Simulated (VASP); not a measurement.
# AlSi15C15 (a cell with a defect) in VASP: a series of runs

The runs below take AlSi15C15 (a cell with a defect) through single point, with PBE.

All numbers are computed with VASP 6.6.1; they aren't measurements. Logs are shortened: lines on timing, memory, paths and dates and some standing lists are left out, and cuts for length are marked.

## Step 1: The cell of the first run

The cell holds a defect, 31 atoms: a = 6.188 Å, b = 6.188 Å, c = 10.129 Å, α = 90.00°, β = 90.00°, γ = 120.00°.

## Step 2: Single point, PBE

Contents of INCAR:

```
ALGO = Normal
EDIFF = 1E-6
ENCUT = 520
GGA = PE
GGA_COMPAT = False
ISIF = 2
ISMEAR = -1
LASPH = True
LCHARG = True
LELF = True
LREAL = Auto
LVHAR = True
LWAVE = False
NBANDS = 82
NELECT = 122.0
NELM = 120
PREC = Accurate
SIGMA = 0.01
```

Contents of KPOINTS:

```
Automatic mesh
0
Gamma
  1 1 1
  0.25 0.25 0.25
```

Contents of POSCAR:

```
AlSi15C15
1.0
    6.1879230237      0.0000000581      0.0000000000
   -3.0939615622      5.3588985062      0.0000000000
    0.0000000000      0.0000000000     10.1287833661
Si Al C
15 1 15
Direct
    0.3356458167      0.1672982160      0.9382976511
    0.0031807175     -0.0021919920      0.6978563757
   -0.0004968930      0.0004557621      0.1861014993
    0.3352388178      0.6661332689      0.9381798714
    0.1663192340      0.8285058685      0.4373023019
    0.0041189506      0.5012915957      0.6885550090
   -0.0023072973      0.4976447155      0.1876372556
    0.8357205149      0.1657565890      0.9392162149
    0.6686209815      0.3431114674      0.4374042991
    0.5015322228     -0.0014585235      0.6894245741
    0.5001837836      0.0043171470      0.1881368667
    0.8359451453      0.6660862883      0.9388827353
    0.6340371322      0.8162531254      0.4324467647
    0.5042213124      0.5044204395      0.6873032262
    0.4961897714      0.4959292366      0.1865569628
    0.1673247253      0.3346603312      0.4373443876
    0.3401743761      0.1696792532      0.7484631392
    0.1612469370      0.3288448145      0.2448709120
    0.0006490218     -0.0014617126     -0.0002418064
    0.3367418613      0.6663614911      0.7507797661
    0.1645604355      0.8352787718      0.2512070620
   -0.0068415064      0.5047115674      0.5048397581
    0.0011771722      0.5001385615      0.0003216513
    0.8353644551      0.1648561694      0.7485728855
    0.6655578502      0.3362272401      0.2509930657
    0.5046463775      0.0093357030      0.5030401175
    0.5006046868      0.0002862110      0.0006768666
    0.8370236266      0.6650306158      0.7499954232
    0.6639622178      0.8330771027      0.2501713665
    0.5110362417      0.5081399420      0.5040113222
    0.5025748047      0.5014986470     -0.0000343727
```

Potentials or basis: VASP PAW PBE potentials, release 64 (Si, Al, C).

Started as:

```sh
> cat potpaw_PBE.64/Si/POTCAR potpaw_PBE.64/Al/POTCAR potpaw_PBE.64/C/POTCAR > POTCAR
> mpirun -np 1 vasp_std > vasp.out
```

OUTCAR:

```text
EDIFF = 1E-6
   ENCUT = 520
   GGA = PE
   ISIF = 2
   ISMEAR = -1
   LASPH = True
   LREAL = Auto
   NELECT = 122.0
   NELM = 120
   PREC = Accurate

 ion  position               nearest neighbor table
   1  0.336  0.167  0.938-  27 1.89  31 1.90  19 1.90  17 1.92   2 3.02  15 3.07  11 3.08   4 3.09
                             8 3.09   3 3.09  12 3.09  10 3.09  12 3.10   8 3.10   4 3.10  14 3.12
   2  0.003  0.998  0.698-  28 1.86  24 1.87  17 1.88   1 3.02  12 3.02   8 3.03  14 3.07   6 3.08
                            10 3.08  10 3.11   6 3.11  14 3.12  16 3.20
   3  1.000  0.000  0.186-  18 1.86  19 1.89  21 1.89  29 1.91   8 3.06  15 3.07  12 3.08   7 3.08
                            11 3.09   1 3.09  11 3.10   7 3.11  16 3.11  15 3.12   5 3.13
   4  0.335  0.666  0.938-  31 1.89  23 1.90  20 1.90  27 1.90  15 3.08  10 3.09   1 3.09   6 3.09
                            12 3.09   8 3.09   8 3.09  14 3.10  12 3.10   1 3.10   7 3.11  11 3.11
   5  0.166  0.829  0.437-  22 1.87  21 1.89  26 1.93  13 2.93   9 3.04  16 3.06   7 3.09   6 3.09
                            11 3.09  10 3.12   3 3.13  16 3.13   9 3.15
   6  0.004  0.501  0.689-  22 1.86  28 1.88  20 1.89  24 1.90   2 3.08  10 3.08  14 3.08   4 3.09
                             5 3.09  16 3.10  12 3.10  14 3.10  10 3.11   8 3.11   2 3.11   9 3.12
   7  0.998  0.498  0.188-  18 1.87  25 1.89  23 1.90  21 1.92  11 3.07  12 3.08   8 3.08   3 3.08
                             9 3.08   5 3.09  15 3.09  16 3.09  15 3.10   3 3.11   4 3.11  11 3.12
   8  0.836  0.166  0.939-  19 1.88  23 1.90  27 1.90  24 1.93   2 3.03   3 3.06   7 3.08   1 3.09
                            12 3.09   4 3.09   4 3.09  12 3.10  11 3.10   1 3.10  10 3.10   6 3.11
   9  0.669  0.343  0.437-  30 1.86  22 1.87  25 1.89  26 1.91  13 3.04   5 3.04  14 3.07  16 3.08
                            15 3.08   7 3.08  11 3.11  16 3.11   6 3.12   5 3.15
  10  0.502  0.999  0.689-  17 1.88  20 1.89  24 1.89  26 1.89  14 3.07   6 3.08   2 3.08   4 3.09
                             1 3.09   8 3.10  13 3.11   2 3.11   6 3.11  14 3.12   5 3.12
  11  0.500  0.004  0.188-  25 1.89  27 1.90  29 1.90  21 1.91  13 3.02  15 3.05   7 3.07   1 3.08
                             3 3.09   5 3.09   8 3.10   3 3.10   9 3.11   4 3.11   7 3.12  15 3.13
  12  0.836  0.666  0.939-  23 1.88  19 1.89  31 1.89  28 1.91   2 3.02   7 3.08   3 3.08   4 3.09
                             1 3.09   8 3.09   8 3.10   1 3.10   4 3.10  15 3.10   6 3.10  14 3.11
  13  0.634  0.816  0.432-  30 1.81  29 1.85  26 1.88   5 2.93  16 2.94  11 3.02  15 3.03   9 3.04
                            14 3.08  10 3.11  16 3.26
  14  0.504  0.504  0.687-  30 1.86  20 1.88  28 1.89  17 1.90  10 3.07   2 3.07   9 3.07  13 3.08
                             6 3.08   4 3.10   6 3.10  12 3.11  16 3.11   1 3.12   2 3.12  10 3.12
  15  0.496  0.496  0.187-  25 1.88  18 1.89  31 1.89  29 1.92  13 3.03  11 3.05   3 3.07   1 3.07
                             4 3.08   9 3.08   7 3.09  16 3.09   7 3.10  12 3.10   3 3.12  11 3.13
  16  0.167  0.335  0.437-  18 1.95  30 1.96  22 1.97  13 2.94   5 3.06   9 3.08  15 3.09   7 3.09
                             6 3.10  14 3.11   3 3.11   9 3.11   5 3.13   2 3.20  13 3.26
  17  0.340  0.170  0.748-   2 1.88  10 1.88  14 1.90   1 1.92
  18  0.161  0.329  0.245-   3 1.86   7 1.87  15 1.89  16 1.95
  19  0.001  0.999  1.000-   8 1.88  12 1.89   3 1.89   1 1.90
  20  0.337  0.666  0.751-  14 1.88  10 1.89   6 1.89   4 1.90
  21  0.165  0.835  0.251-   5 1.89   3 1.89  11 1.91   7 1.92
  22  0.993  0.505  0.505-   6 1.86   5 1.87   9 1.87  16 1.97
  23  0.001  0.500  0.000-  12 1.88   8 1.90   7 1.90   4 1.90
  24  0.835  0.165  0.749-   2 1.87  10 1.89   6 1.90   8 1.93
[... 208 lines left out ...]
   GGA     = PE    functional components
   LHFCALC =     F    Hartree Fock is set to
   AEXX    =    0.0000 exact exchange contribution
   IVDW    =     0    specifies the selected vdW correction
   LEPSILON=     F    determine dielectric tensor
   LRPA    =     F    only Hartree local field effects (RPA)
 non-spin polarized calculation
  energy-cutoff  :      520.00
  volume of cell :      335.88
 maximum number of plane-waves:      9024
 NGX is ok and might be reduce to    48

 number of electron     122.0000001 magnetization

 Free energy of the ion-electron system (eV)
  ---------------------------------------------------
  ext. energy  EPLUGINS =         0.00000000
  ---------------------------------------------------
  free energy    TOTEN  =      -240.43708979 eV

  energy without entropy =     -240.43708979  energy(sigma->0) =     -240.43708979

 E-fermi :   7.4389     XC(G=0): -11.1426

 val. band max:        7.2089543251   @ k =  -0.2500   0.5000   0.2500
 cond. band min:       8.9458123951   @ k =   0.5000   0.2500   0.2500
 fundamental gap:      1.7368580700
 Fermi energy:         7.4389328049

 k-point     1 :       0.2500    0.2500    0.2500
  band No.  band energies     occupation
      1      -6.6396      2.00000
      2      -6.0680      2.00000
      3      -5.6877      2.00000
      4      -5.5655      2.00000
      5      -5.1487      2.00000
      6      -5.1165      2.00000
[... 445 lines left out ...]
     72      13.1758      0.00000
     73      13.2045      0.00000
 [bands above 73 left out]

------------------------ aborting loop because EDIFF is reached ----------------------------------------

  FORCE on cell =-STRESS in cart. coord.  units (eV):
  Direction    XX          YY          ZZ          XY          YZ          ZX
  --------------------------------------------------------------------------------------
  -------------------------------------------------------------------------------------
  Total      -12.0153082    -15.9957832     -4.9904516     -0.6166013      1.1007991      1.0312397
  in kB      -57.3149315    -76.3024308    -23.8052478     -2.9412865      5.2509869      4.9191774
  external PRESSURE =     -52.4742034 kB  Pullay stress =       0.0000000 kB

 VOLUME and BASIS-vectors are now :
 -----------------------------------------------------------------------------
  energy-cutoff  :      520.00
  volume of cell :      335.88
      direct lattice vectors                 reciprocal lattice vectors
     6.187923024  0.000000058  0.000000000     0.161605112  0.093302757  0.000000000
    -3.093961562  5.358898506  0.000000000    -0.000000002  0.186605511  0.000000000
     0.000000000  0.000000000 10.128783366     0.000000000  0.000000000  0.098728541

 POSITION                                       TOTAL-FORCE (eV/Angst)
 -----------------------------------------------------------------------------------
      1.55934      0.89653      9.50381        -0.131990      0.064447      0.110958
     -3.06750      5.34715      7.06844         0.163127      0.040539     -0.109184
      6.18344      0.00244      1.88498        -0.122274      0.061654     -0.004423
      0.01344      3.56974      9.50262        -0.089551      0.051271      0.001414
     -1.53419      4.43988      4.42934         0.224578     -0.052736      0.175634
     -1.52549      2.68637      6.97422         0.042630     -0.059627     -0.080545
[... 23 lines left out ...]
      1.59009      2.72307      5.10502         0.145994     -0.142003      0.194210
      1.55828      2.68748     10.12844         0.055858     -0.083332     -0.015324
 -----------------------------------------------------------------------------------
    total drift:                               -0.029385     -0.005902      0.002416

  FREE ENERGIE OF THE ION-ELECTRON SYSTEM (eV)
  ---------------------------------------------------
  free  energy   TOTEN  =      -240.4370897872 eV

  energy  without entropy=     -240.4370897872  energy(sigma->0) =     -240.43708979
```

stdout:

```text
POSCAR found type information on POSCAR SiAlC
 POSCAR found :  3 types and      31 ions
 scaLAPACK will be used
 LDA part: xc-table for (Slater+PW92), standard interpolation
 POSCAR, INCAR and KPOINTS ok, starting setup
 FFT: planning ... GRIDC
 FFT: planning ... GRID_SOFT
 FFT: planning ... GRID
 WAVECAR not read
 entering main loop
 the old and the new charge density differ
 old charge density:   123.00000 new  122.00000
    0.333E+01
```

It took 5.4 min on 1 thread of Intel Xeon 8481C, shared host; peak memory 0.47 GiB.

Results:

```
Free energy   : -240.4371 eV
Largest force : 0.471 eV/Å
```

Forces in eV/Å, atoms in the order of the input:
```
Si  -0.132  0.064  0.111
Si   0.163  0.041 -0.109
Si  -0.122  0.062 -0.004
Si  -0.090  0.051  0.001
Si   0.225 -0.053  0.176
Si   0.043 -0.060 -0.081
Si  -0.038  0.022 -0.003
Si  -0.107  0.049 -0.022
Si   0.398 -0.251 -0.016
Si   0.097 -0.064 -0.128
Si  -0.082  0.095 -0.044
Si  -0.130  0.048 -0.083
Si   0.043  0.416 -0.023
Si   0.080 -0.030  0.249
Si  -0.141 -0.029 -0.019
Al  -0.205 -0.177 -0.108
C   -0.186 -0.008 -0.001
C    0.237 -0.006  0.037
C    0.103 -0.058  0.016
C   -0.157  0.077 -0.002
C    0.004 -0.134  0.058
C   -0.132  0.272 -0.056
C    0.049  0.010 -0.007
C   -0.086  0.250 -0.006
C    0.109 -0.094 -0.009
C   -0.264 -0.226 -0.187
C    0.119 -0.058  0.058
C   -0.194  0.020  0.091
C    0.194 -0.005 -0.066
C    0.146 -0.142  0.194
C    0.056 -0.083 -0.015
```

Caveat: the k points lie up to 0.59 Å⁻¹ apart; the cell carries a net charge on a neutralising background, which shifts energy and pressure; the cell is charged against a uniform background, so pressure and absolute levels hang on convention.

(Part 1 of 2 ends here.)
